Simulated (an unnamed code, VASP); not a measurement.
In2Sb in VASP and in the unnamed code

The input POSCAR:

```
In2Sb
1.0
    5.3799042018      0.0000000000      0.0000000000
   -2.6899521009      4.6591337087      0.0000000000
    0.0000000000      0.0000000000      6.7225520000
In Sb
4 2
Direct
    0.6666666667      0.3333333333      0.2500000000
    0.3333333333      0.6666666667      0.7500000000
    0.0000000000      0.0000000000      0.5000000000
    0.0000000000      0.0000000000      0.0000000000
    0.6666666667      0.3333333333      0.7500000000
    0.3333333333      0.6666666667      0.2500000000
```

File INCAR.step1:

```
PREC = Accurate
ENCUT = 520
ISMEAR = 1
SIGMA = 0.1
LREAL = False
LASPH = True
NELM = 80
NBANDS = 40
GGA = PE
ALGO = Normal
EDIFF = 1E-4
LWAVE = True
LCHARG = False
```

INCAR.step2

```
PREC = Accurate
ENCUT = 520
EDIFF = 1E-7
ISMEAR = 1
SIGMA = 0.1
LREAL = False
LASPH = True
NELM = 80
ALGO = Normal
ISIF = 2
LWAVE = False
LCHARG = True
METAGGA = R2SCAN
LMIXTAU = True
LELF = True
LVHAR = True
NBANDS = 40
ISTART = 1
```

KPOINTS

```
Automatic mesh
0
Gamma
  12 12 6
```

Input for the unnamed code:

```yaml
crystal:
  lattice:
    - [5.3799042018, 0.0, 0.0]
    - [-2.6899521009, 4.6591337087, 0.0]
    - [0.0, 0.0, 6.722552]
  atoms:
    - { symbol: In, position: [0.6666666667, 0.3333333333, 0.25] }
    - { symbol: In, position: [0.3333333333, 0.6666666667, 0.75] }
    - { symbol: In, position: [0.0, 0.0, 0.5] }
    - { symbol: In, position: [0.0, 0.0, 0.0] }
    - { symbol: Sb, position: [0.6666666667, 0.3333333333, 0.75] }
    - { symbol: Sb, position: [0.3333333333, 0.6666666667, 0.25] }
basis:
  ecutwfc: 500
kpoints:
  mp_grid: { grid: [12, 12, 6] }
hamiltonian:
  xc: r2scan
scf:
  occupations: { method: methfessel_paxton, width: 0.1 }
output:
  forces: true
  stress: true
  eigenvalues: true
  write_density: true
  write_potential: true
  elf: true
  volumetric_format: npy
```

Alike in both runs: task single point; functional r2SCAN; k mesh 12 × 12 × 6; occupations methfessel-paxton of order 1, width 0.1 eV; no spin polarisation.

|  | VASP | unnamed code |
| --- | --- | --- |
| version | VASP 6.6.1 | unnamed code |
| potentials or method | VASP PAW PBE potentials, release 64 (In_d, Sb) | scalar-relativistic, plane waves, PAW |
| plane-wave cutoff (eV) | 520 | 500 |
| valence electrons in the cell | 62 | 82 |

```tsv
	VASP	unnamed code	unnamed code less VASP
gap on the k mesh at the Fermi level (eV)	none	none	-
pressure (GPa)	-0.9	-0.9	+0.06
traceless stress, the component that is largest in VASP (GPa)	-1.32	-1.31	+0.012
```

VASP's potentials were made for PBE, not for r2SCAN. A gap of «none» marks a metal or a gap that the smearing closes. With one functional, cell and mesh, what is left measures potentials, basis and numerics. VASP's potentials hold 62 valence electrons a cell and the unnamed code's 82, so a difference there can come from the potentials and not from the codes.

Spin-orbit coupling is off throughout.

Time and hardware:

|  | VASP | unnamed code |
| --- | --- | --- |
| wall time | not given | 82 s |
| run on | 1 core | 1 thread |
| processor | Intel Xeon Platinum 8259CL (Skylake/Cascade Lake) | Intel Xeon Platinum 8259CL (Skylake/Cascade Lake) |
| launch command | `mpirun -np 1 vasp_std > vasp.out` | `dft run input.yaml --threads 1 --pin off --max-ram 2560MiB --backend cpu --events-out ev --progress --plain --runs-dir out` |

Each run was timed once on a shared host, so it is rough. A time includes anything else that the run computed. The unnamed code was a development build.
